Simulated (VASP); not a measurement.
# HfN in VASP: a series of runs

The runs below take HfN through single point, with LDA.

All numbers are computed with VASP 6.6.1; they aren't measurements. Logs are shortened: lines on timing, memory, paths and dates and some standing lists are left out, and cuts for length are marked.

**1. The cell of the first run**

The cell holds a slab with vacuum, 10 atoms: a = 3.195 Å, b = 3.195 Å, c = 31.738 Å, α = 90.00°, β = 90.00°, γ = 120.00°.

**2. Single point, LDA**

The input, INCAR:

```
SYSTEM = HfN
PREC = Accurate
ENCUT = 640
EDIFF = 1E-6
ISMEAR = 0
SIGMA = 0.05
LREAL = .FALSE.
LASPH = .TRUE.
NELM = 300
ALGO = Normal
ISIF = 2
LWAVE = .FALSE.
LCHARG = .FALSE.
LDIPOL = .TRUE.
IDIPOL = 3
DIPOL = 0.5 0.5 0.499
GGA = CA
NBANDS = 48
GGA_COMPAT = .FALSE.
NELMDL = -8
AMIX = 0.1
BMIX = 1E-4
AMIX_MAG = 0.4
BMIX_MAG = 1E-4
KPAR = 4
```

The input, KPOINTS:

```
Automatic mesh
0
G
  9 9 1
  0 0 0
```

The input, POSCAR:

```
HfN
1.0
    3.1947084361      0.0000000000      0.0000000000
   -1.5973542181      2.7666986634      0.0000000000
    0.0000000000      0.0000000000     31.7381083532
N Hf
5 5
Direct
    0.3333333333      0.6666666667      0.3150786395
    0.0000000000      0.0000000000      0.3972659150
    0.6666666667      0.3333333333      0.4794531811
    0.3333333333      0.6666666667      0.5595625110
    0.0000000000      0.0000000000      0.6402391748
    0.6666666667      0.3333333333      0.3561722772
    0.3333333333      0.6666666667      0.4383595434
    0.0000000000      0.0000000000      0.5189099879
    0.6666666667      0.3333333333      0.6010171379
    0.3333333333      0.6666666667      0.6789657971
```

Potentials or basis: VASP PAW LDA potentials, release 64 (N, Hf_pv).

On the command line:

```
cat potpaw_LDA.64/N/POTCAR potpaw_LDA.64/Hf_pv/POTCAR > POTCAR
mpirun -np 4 vasp_std > vasp.out
```

OUTCAR:

```text
SYSTEM = HfN
   PREC = Accurate
   ENCUT = 640
   EDIFF = 1E-6
   ISMEAR = 0
   LREAL = .FALSE.
   LASPH = .TRUE.
   NELM = 300
   ISIF = 2
   GGA = CA
   NELMDL = -8
   AMIX = 0.1
   AMIX_MAG = 0.4

 ion  position               nearest neighbor table
   1  0.333  0.667  0.315-   6 2.26   6 2.26   6 2.26
   2  0.000  0.000  0.397-   7 2.26   7 2.26   7 2.26   6 2.26   6 2.26   6 2.26
   3  0.667  0.333  0.479-   8 2.23   8 2.23   8 2.23   7 2.26   7 2.26   7 2.26
   4  0.333  0.667  0.560-   8 2.25   8 2.25   8 2.25   9 2.27   9 2.27   9 2.27
   5  0.000  0.000  0.640-  10 2.22  10 2.22  10 2.22   9 2.23   9 2.23   9 2.23
   6  0.667  0.333  0.356-   1 2.26   1 2.26   1 2.26   2 2.26   2 2.26   2 2.26   7 3.19   7 3.19
                             7 3.19
   7  0.333  0.667  0.438-   2 2.26   2 2.26   2 2.26   3 2.26   3 2.26   3 2.26   8 3.15   8 3.15
                             8 3.15   6 3.19   6 3.19   6 3.19
   8  0.000  0.000  0.519-   3 2.23   3 2.23   3 2.23   4 2.25   4 2.25   4 2.25   7 3.15   7 3.15
                             7 3.15   9 3.19   9 3.19   9 3.19
   9  0.667  0.333  0.601-   5 2.23   5 2.23   5 2.23   4 2.27   4 2.27   4 2.27  10 3.09  10 3.09
                            10 3.09   8 3.19   8 3.19   8 3.19
  10  0.333  0.667  0.679-   5 2.22   5 2.22   5 2.22   9 3.09   9 3.09   9 3.09

  LATTYP: Found a hexagonal cell.
 ALAT       =     3.1947084361
 C/A-ratio  =     9.9345868294

  Lattice vectors:

 A1 = (   3.1947084361,   0.0000000000,   0.0000000000)
 A2 = (  -1.5973542181,   2.7666986634,   0.0000000000)
 A3 = (   0.0000000000,   0.0000000000,  31.7381083532)

Analysis of symmetry for initial positions (statically):
=====================================================================
 Subroutine PRICEL returns:
 Original cell was already a primitive cell.

 Routine SETGRP: Setting up the symmetry group for a
 hexagonal supercell.

 Subroutine GETGRP returns: Found  6 space group operations
 (whereof  6 operations were pure point group operations)
 out of a pool of 24 trial point group operations.

The static configuration has the point symmetry C_3v.

Analysis of symmetry for dynamics (positions and initial velocities):
=====================================================================
 Subroutine PRICEL returns:
 Original cell was already a primitive cell.

[... 123 lines left out ...]
   EMIN   =  10.00;   EMAX   =-10.00  energy-range for DOS
   EFERMI =   0.00;   METHOD = LEGACY
   ISMEAR =     0;   SIGMA  =   0.05  broadening in eV -4-tet -1-fermi 0-gaus
   EFERMI_NEDOS =   21; number of points for ismear=-14 and -15
   IALGO  =     38    algorithm
   IMIX   =      4    mixing-type and parameters
     AMIX     =   0.10;   BMIX     =  0.00
     AMIX_MAG =   0.40;   BMIX_MAG =  0.00
  volume/ion in A,a.u.               =      28.05       189.31
  Fermi-wavevector in a.u.,A,eV,Ry     =   1.054639  1.992979 15.133266  1.112264
  Thomas-Fermi vector in A             =   2.189807
   LORBIT       =      0    0 simple, 1 ext, 2 COOP (PROOUT), +10 PAW based schemes
   GGA     = CA    functional components
   LHFCALC =     F    Hartree Fock is set to
   AEXX    =    0.0000 exact exchange contribution
   IVDW    =     0    specifies the selected vdW correction
   LEPSILON=     F    determine dielectric tensor
   LRPA    =     F    only Hartree local field effects (RPA)
 non-spin polarized calculation
 Gauss-broadening in eV      SIGMA  =   0.05
  energy-cutoff  :      640.00
  volume of cell :      280.53
 maximum number of plane-waves:     10475
 NGX is ok and might be reduce to    28

 dipolmoment           0.000000      0.000000      0.004920 electrons x Angstroem

 number of electron      75.0000003 magnetization

 dipolmoment           0.000000      0.000000     -0.186857 electrons x Angstroem

 Free energy of the ion-electron system (eV)
  ---------------------------------------------------
  ext. energy  EPLUGINS =         0.00000000
  ---------------------------------------------------
  free energy    TOTEN  =      -113.62794835 eV

  energy without entropy =     -113.62353293  energy(sigma->0) =     -113.62574064

 E-fermi :  -0.7873     XC(G=0):  -6.0164

 val. band max:       -0.7892621229   @ k =   0.3333   0.3333   0.0000
 cond. band min:      -0.7812989428   @ k =   0.0000   0.0000   0.0000
 fundamental gap:      0.0079631801
 Fermi energy:        -0.7872547280

 k-point     1 :       0.0000    0.0000    0.0000
  band No.  band energies     occupation
      1     -32.5947      2.00000
      2     -32.3087      2.00000
      3     -31.9442      2.00000
      4     -31.7885      2.00000
      5     -31.7885      2.00000
      6     -31.6671      2.00000
[... 601 lines left out ...]
     47       3.2446      0.00000
     48       3.8014      0.00000

------------------------ aborting loop because EDIFF is reached ----------------------------------------

 vacuum level on the upper side and lower side of the slab       (xc-potential included)        -1.950         1.827

  FORCE on cell =-STRESS in cart. coord.  units (eV):
  Direction    XX          YY          ZZ          XY          YZ          ZX
  --------------------------------------------------------------------------------------
  -------------------------------------------------------------------------------------
  Total       -7.4783060     -7.4783060     -7.0389464      0.0000000      0.0000000      0.0000000
  in kB      -42.7109949    -42.7109949    -40.2016716      0.0000000      0.0000000      0.0000000
  external PRESSURE =     -41.8745538 kB  Pullay stress =       0.0000000 kB

 VOLUME and BASIS-vectors are now :
 -----------------------------------------------------------------------------
  energy-cutoff  :      640.00
  volume of cell :      280.53
      direct lattice vectors                 reciprocal lattice vectors
     3.194708436  0.000000000  0.000000000     0.313017610  0.180720802  0.000000000
    -1.597354218  2.766698663  0.000000000     0.000000000  0.361441603  0.000000000
     0.000000000  0.000000000 31.738108353     0.000000000  0.000000000  0.031507864

 POSITION                                       TOTAL-FORCE (eV/Angst)
 -----------------------------------------------------------------------------------
     -0.00000      1.84447     10.00000         0.000000     -0.000000      5.511974
      0.00000      0.00000     12.60847         0.000000     -0.000000      1.351475
      1.59735      0.92223     15.21694        -0.000000      0.000000     -0.362525
     -0.00000      1.84447     17.75946         0.000000     -0.000000      0.038678
      0.00000      0.00000     20.31998         0.000000     -0.000000     -0.010604
      1.59735      0.92223     11.30423        -0.000000     -0.000000     -6.669426
     -0.00000      1.84447     13.91270        -0.000000      0.000000      0.234588
      0.00000      0.00000     16.46922         0.000000     -0.000000     -0.020961
      1.59735      0.92223     19.07515         0.000000     -0.000000     -0.004369
     -0.00000      1.84447     21.54909        -0.000000     -0.000000     -0.068830
 -----------------------------------------------------------------------------------
    total drift:                               -0.000000     -0.000000     -0.004251

  FREE ENERGIE OF THE ION-ELECTRON SYSTEM (eV)
  ---------------------------------------------------
  free  energy   TOTEN  =      -113.6279483461 eV

  energy  without entropy=     -113.6235329346  energy(sigma->0) =     -113.62574064

 vacuum level on the upper side and lower side of the slab         3.924         7.751
```

OSZICAR:

```text
N       E                     dE             d eps       ncg     rms          rms(c)
DAV:   1     0.540587663127E+03    0.54059E+03   -0.44465E+04  1328   0.161E+03
DAV:   2    -0.752980772307E+02   -0.61589E+03   -0.59719E+03  1400   0.395E+02
DAV:   3    -0.128850969197E+03   -0.53553E+02   -0.52540E+02  1408   0.919E+01
[... 13 lines left out ...]
DAV: 142    -0.113627991955E+03    0.21369E-06   -0.11242E-05  1352   0.145E-02    0.153E-01
DAV: 143    -0.113627977174E+03    0.14780E-04   -0.11568E-05  1424   0.122E-02    0.133E-01
DAV: 144    -0.113627950108E+03    0.27067E-04   -0.39167E-05  1328   0.189E-02    0.110E-01
DAV: 145    -0.113627948310E+03    0.17981E-05   -0.60370E-06  1248   0.104E-02    0.110E-01
DAV: 146    -0.113627948346E+03   -0.36472E-07   -0.21860E-06   928   0.664E-03
   1 F= -.11362795E+03 E0= -.11362574E+03  d E =-.441541E-02
```

stdout:

```text
POSCAR found type information on POSCAR N Hf
 POSCAR found :  2 types and      10 ions
 scaLAPACK will be used
 LDA part: xc-table for (Slater(with rela. corr.)+CA(PZ))
 , standard interpolation
 POSCAR, INCAR and KPOINTS ok, starting setup
 FFT: planning ... GRIDC
 FFT: planning ... GRID_SOFT
 FFT: planning ... GRID
 WAVECAR not read
 entering main loop
```

Wall time 8.1 min (4 MPI ranks of Intel Xeon 6975P-C (Granite Rapids), shared host); peak memory 0.48 GiB.

What came out:

* Free energy: -113.6279 eV
* Largest force: 6.669 eV/Å
* Band gap on the k mesh: zero (an odd number of electrons rules out a gap without spin polarisation)

Forces in eV/Å, atoms in the order of the input:
```
N    0.000  0.000  5.512
N    0.000  0.000  1.351
N    0.000  0.000 -0.363
N    0.000  0.000  0.039
N    0.000  0.000 -0.011
Hf   0.000  0.000 -6.669
Hf   0.000  0.000  0.235
Hf   0.000  0.000 -0.021
Hf   0.000  0.000 -0.004
Hf   0.000  0.000 -0.069
```

Caveat: spin-orbit coupling is left out, which moves the levels of the heavy elements; an odd number of electrons without spin polarisation forces a metal; a magnetic or distorted state may lie lower.

(Part 1 of 2 ends here.)
